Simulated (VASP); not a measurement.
# TiB2 in VASP: notebook, part 3 of 3

VASP 6.6.1.

### Step 7. Electric field gradients, PBEsol (9.06 Å³/atom)

This run uses another cell than the first one, of 9.06 Å³/atom.

Input file INCAR:

```
SYSTEM = TiB2
PREC     = Accurate       ! precision mode
ENCUT    = 420            ! plane-wave cutoff, eV
EDIFF    = 1E-8           ! SCF threshold, eV
ISMEAR   = -1             ! smearing method
SIGMA    = 0.03           ! smearing width, eV
LREAL    = .FALSE.        ! projectors in reciprocal space
LASPH    = .TRUE.         ! aspherical terms in the spheres
NELM     = 120            ! most SCF steps
ALGO     = Normal         ! electronic algorithm
ISIF     = 2              ! what is computed and relaxed
LWAVE    = .FALSE.        ! write WAVECAR
LCHARG   = .FALSE.        ! write CHGCAR
GGA      = PS             ! functional
LEFG     = .TRUE.       
NBANDS   = 16             ! bands
GGA_COMPAT= .FALSE.
```

Input file KPOINTS:

```
Automatic mesh
0
G
  14 14 11
  0 0 0
```

Input file POSCAR:

```
TiB2
1.0
    3.0886093280      0.0000000000      0.0000000000
   -1.5443046640      2.6748141404      0.0000000000
    0.0000000000      0.0000000000      3.2917180359
Ti B
1 2
Direct
    0.0000000000      0.0000000000      0.0000000000
    0.3333333333      0.6666666667      0.5000000000
    0.6666666667      0.3333333333      0.5000000000
```

Potentials or basis: VASP PAW PBE potentials, release 64 (Ti_sv, B).

The run is started by

```bash
$ cat potpaw_PBE.64/Ti_sv/POTCAR potpaw_PBE.64/B/POTCAR > POTCAR
$ mpirun -np 1 vasp_std > vasp.out
```

OUTCAR:

```text
SYSTEM = TiB2
   PREC = Accurate
   ENCUT = 420
   EDIFF = 1E-8
   ISMEAR = -1
   LREAL = .FALSE.
   LASPH = .TRUE.
   NELM = 120
   ISIF = 2
   GGA = PS

 ion  position               nearest neighbor table
   1  0.000  0.000  0.000-   2 2.43   3 2.43   2 2.43   3 2.43   2 2.43   2 2.43   3 2.43   3 2.43
                             3 2.43   3 2.43   2 2.43   2 2.43
   2  0.333  0.667  0.500-   3 1.78   3 1.78   3 1.78   1 2.43   1 2.43   1 2.43   1 2.43   1 2.43
                             1 2.43
   3  0.667  0.333  0.500-   2 1.78   2 1.78   2 1.78   1 2.43   1 2.43   1 2.43   1 2.43   1 2.43
                             1 2.43

  LATTYP: Found a hexagonal cell.
 ALAT       =     3.0886093280
 C/A-ratio  =     1.0657605693

  Lattice vectors:

 A1 = (   3.0886093280,   0.0000000000,   0.0000000000)
 A2 = (  -1.5443046640,   2.6748141404,   0.0000000000)
 A3 = (   0.0000000000,   0.0000000000,   3.2917180359)

Analysis of symmetry for initial positions (statically):
=====================================================================
 Subroutine PRICEL returns:
 Original cell was already a primitive cell.

 Routine SETGRP: Setting up the symmetry group for a
 hexagonal supercell.

 Subroutine GETGRP returns: Found 24 space group operations
 (whereof 24 operations were pure point group operations)
 out of a pool of 24 trial point group operations.

The static configuration has the point symmetry D_6h.

Analysis of symmetry for dynamics (positions and initial velocities):
=====================================================================
 Subroutine PRICEL returns:
 Original cell was already a primitive cell.

[... 608 lines left out ...]
      6       1.1674      2.00000
[... 8 lines left out ...]
     15      18.5114      0.00000
     16      19.2219      0.00000

 [... further k-points ...]

------------------------ aborting loop because EDIFF is reached ----------------------------------------

  FORCE on cell =-STRESS in cart. coord.  units (eV):
  Direction    XX          YY          ZZ          XY          YZ          ZX
  --------------------------------------------------------------------------------------
  -------------------------------------------------------------------------------------
  Total       -3.0492109     -3.0492109     -2.9995258      0.0000000      0.0000000      0.0000000
  in kB     -179.6465286   -179.6465286   -176.7192969      0.0000000      0.0000000      0.0000000
  external PRESSURE =    -178.6707847 kB  Pullay stress =       0.0000000 kB

 VOLUME and BASIS-vectors are now :
 -----------------------------------------------------------------------------
  energy-cutoff  :      420.00
  volume of cell :       27.19
      direct lattice vectors                 reciprocal lattice vectors
     3.088609328  0.000000000  0.000000000     0.323770310  0.186928876  0.000000000
    -1.544304664  2.674814140  0.000000000     0.000000000  0.373857751  0.000000000
     0.000000000  0.000000000  3.291718036     0.000000000  0.000000000  0.303792727

 POSITION                                       TOTAL-FORCE (eV/Angst)
 -----------------------------------------------------------------------------------
      0.00000      0.00000      0.00000        -0.000000      0.000000      0.000000
     -0.00000      1.78321      1.64586        -0.000000     -0.000000     -0.000000
      1.54430      0.89160      1.64586         0.000000      0.000000      0.000000
 -----------------------------------------------------------------------------------
    total drift:                               -0.000000      0.000000      0.000000

  FREE ENERGIE OF THE ION-ELECTRON SYSTEM (eV)
  ---------------------------------------------------
  free  energy   TOTEN  =       -25.6709915864 eV

  energy  without entropy=      -25.6698241735  energy(sigma->0) =      -25.67040788

 Electric field gradients (V/A^2)
---------------------------------------------------------------------
 ion       V_xx      V_yy      V_zz      V_xy      V_xz      V_yz
---------------------------------------------------------------------
   1      -8.945    -8.946    17.890    -0.001     0.000    -0.000
   2      -2.311    -2.311     4.623    -0.000     0.000    -0.000
   3      -2.311    -2.311     4.623    -0.000     0.000     0.000
---------------------------------------------------------------------

 Electric field gradients after diagonalization (V/A^2)
 (convention: |V_zz| > |V_xx| > |V_yy|)
----------------------------------------------------------------------
 ion       V_xx      V_yy      V_zz     asymmetry (V_yy - V_xx)/ V_zz
----------------------------------------------------------------------
   1      -8.946    -8.944    17.890       0.000
   2      -2.311    -2.311     4.623       0.000
   3      -2.311    -2.311     4.623       0.000
----------------------------------------------------------------------

           NMR quadrupolar parameters

 Cq : quadrupolar parameter    Cq=e*Q*V_zz/h
 eta: asymmetry parameters     (V_yy - V_xx)/ V_zz
 Q  : nuclear electric quadrupole moment in mb (millibarn)
----------------------------------------------------------------------
 ion       Cq(MHz)       eta       Q (mb)
----------------------------------------------------------------------
   1       0.043       0.000       1.000
   2       0.011       0.000       1.000
   3       0.011       0.000       1.000
----------------------------------------------------------------------
```

stdout:

```text
POSCAR found type information on POSCAR TiB
 POSCAR found :  2 types and       3 ions
 scaLAPACK will be used
 -----------------------------------------------------------------------------
|                                                                             |
|                                                                             |
|     You enforced a specific xc type in the INCAR file but a different       |
|     I HOPE YOU KNOW WHAT YOU ARE DOING!                                     |
|                                                                             |
 -----------------------------------------------------------------------------

 LDA part: xc-table for (Slater+PW92), standard interpolation
 POSCAR, INCAR and KPOINTS ok, starting setup
 FFT: planning ... GRIDC
 FFT: planning ... GRID_SOFT
 FFT: planning ... GRID
 WAVECAR not read
 entering main loop
ion   1

ion   2

ion   3
```

Wall time 36 s (1 thread of Intel Xeon (Emerald Rapids), shared host); peak memory 0.17 GiB.

What came out:

```
Free energy                             : -25.6710 eV
Pressure                                : -17.9 GPa
Band gap on the k mesh                  : zero (bands 9 and 10 overlap by 0.59 eV)
Largest electric field gradient by atom : Ti +17.9; B +4.6 V/Å²
```

Stress tensor (GPa, compression positive):
```
-17.96   0.00   0.00
  0.00 -17.96   0.00
  0.00   0.00 -17.67
```

Electric field gradients, principal values (V/Å²):
| atom | least | middle | greatest (by size) |
| --- | --- | --- | --- |
| 1 Ti | -8.944 | -8.946 | 17.890 |
| 2 B | -2.311 | -2.311 | 4.623 |
| 3 B | -2.311 | -2.311 | 4.623 |

Caveat: the cell stands under tension; without QUAD_EFG the Cq values of the log hold for a quadrupole moment of 1 mb, not for the nuclei; the PAW data sets were made with another functional, which shifts forces and pressure a little.

### Step 8. Overview

```csv
cell,cutoff (eV),gap on the mesh (eV),pressure (GPa)
"a = 2.988, b = 2.988, c = 3.185 Å, angles 90.0, 90.0, 120.0°, 3 atoms",420,none,5.9
"a = 3.029, b = 3.029, c = 3.261 Å, angles 90.0, 90.0, 120.0°, 3 atoms",420,none,-7.0
"a = 3.030, b = 3.003, c = 3.229 Å, angles 89.6, 88.8, 119.1°, 3 atoms",520,none,-4.5
"a = 3.089, b = 3.089, c = 3.292 Å, angles 90.0, 90.0, 120.0°, 3 atoms",420,none,-17.9
```

Alike in all rows: task electric field gradients; level PBEsol; potentials or basis VASP PAW PBE potentials, release 64 (Ti_sv, B); no spin polarisation; k mesh 14 × 14 × 11; smearing fermi-dirac 0.03 eV.

Caveats: the PAW data sets were made with another functional, which shifts forces and pressure a little; the cell stands under tension (at least some runs); the stress differs along the axes, from 2 to 8 GPa (at least some runs); the stress differs along the axes, from -11 to -5 GPa (at least some runs).

Total energies depend on the potentials used, so only differences within one code and one set of settings carry meaning.
